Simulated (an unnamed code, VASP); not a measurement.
**One calculation of Mg2B3, two programs**

Contents of INCAR:

```
SYSTEM = Mg2B3
PREC = Accurate
ENCUT = 600
EDIFF = 1E-7
ISMEAR = 0
SIGMA = 0.1
LREAL = .FALSE.
LASPH = .TRUE.
NELM = 100
ALGO = Normal
ISIF = 3
LWAVE = .FALSE.
LCHARG = .FALSE.
GGA = PE
IBRION = 2
NSW = 90
EDIFFG = -0.04
```

File KPOINTS:

```
regular mesh
0
G
  6 6 4
  0 0 0
```

Contents of POSCAR:

```
Mg2B3
1.0
    3.9130684300      0.0000000000      0.0000000000
   -1.9565342200      3.3888166700      0.0000000000
    0.0000000000      0.0000000000      5.3116199300
Mg B
2 3
Direct
    0.3333333300      0.6666666700      0.5000000000
    0.6666666700      0.3333333300      0.5000000000
    0.0000000000      0.0000000000      0.7048169300
    0.0000000000      0.0000000000      0.2951830700
    0.0000000000      0.0000000000      0.0000000000
```

Input for the unnamed code:

```yaml
crystal:
  lattice:
    - [3.91306843, 0.0, 0.0]
    - [-1.95653422, 3.38881667, 0.0]
    - [0.0, 0.0, 5.31161993]
  atoms:
    - { symbol: Mg, position: [0.33333333, 0.66666667, 0.5] }
    - { symbol: Mg, position: [0.66666667, 0.33333333, 0.5] }
    - { symbol: B, position: [0.0, 0.0, 0.70481693] }
    - { symbol: B, position: [0.0, 0.0, 0.29518307] }
    - { symbol: B, position: [0.0, 0.0, 0.0] }
basis:
  ecutwfc: 420
kpoints:
  mp_grid: { grid: [6, 6, 4] }
hamiltonian:
  xc: pbe
scf:
  occupations: { method: gaussian, width: 0.1 }
  lower_state_search: "off"
output:
  forces: true
  stress: true
  eigenvalues: true
relax:
  adjacent_minimum: "off"
  f_tol: 0.04
  max_steps: 70
  cell: { stress_tol: 0.4 }
```

Alike in both runs: task relaxation of cell and atoms; functional PBE; k mesh 6 × 6 × 4; occupations gaussian, width 0.1 eV; no spin polarisation.

|  | VASP | unnamed code |
| --- | --- | --- |
| version | VASP 6.6.1 | unnamed code |
| potentials or method | VASP PAW PBE potentials, release 64 (Mg, B), cutoff 600 eV | scalar-relativistic, plane waves, PAW |
| valence electrons in the cell | 13 | 29 |

```csv
,VASP,unnamed code,unnamed code less VASP
"gap on the k mesh at the Fermi level, each at its own relaxed structure (eV)",none,none,-
relaxed volume (Å³/atom),16.82,16.83,+0.019
relaxed cell length with the largest relative difference (Å),4.549,4.553,+0.0035
```

A gap of «none» marks a metal or a gap that the smearing closes. VASP's potentials hold 13 valence electrons a cell and the unnamed code's 29, so a difference there can come from the potentials and not from the codes.

Noted on VASP's run: the volume moved by over 15 %.

Cost of the runs:

- unnamed code: 16 s of wall time on 1 thread of an Arm Neoverse V2, started by `dft run input.yaml --threads 1 --pin off --max-ram 2560MiB --backend cpu --events-out ev --progress --plain --runs-dir out`.

Each time is that of a single run on a host shared with other jobs, which can slow it. The unnamed code's time covers its whole relaxation, of 11 steps. The unnamed code was a development build.
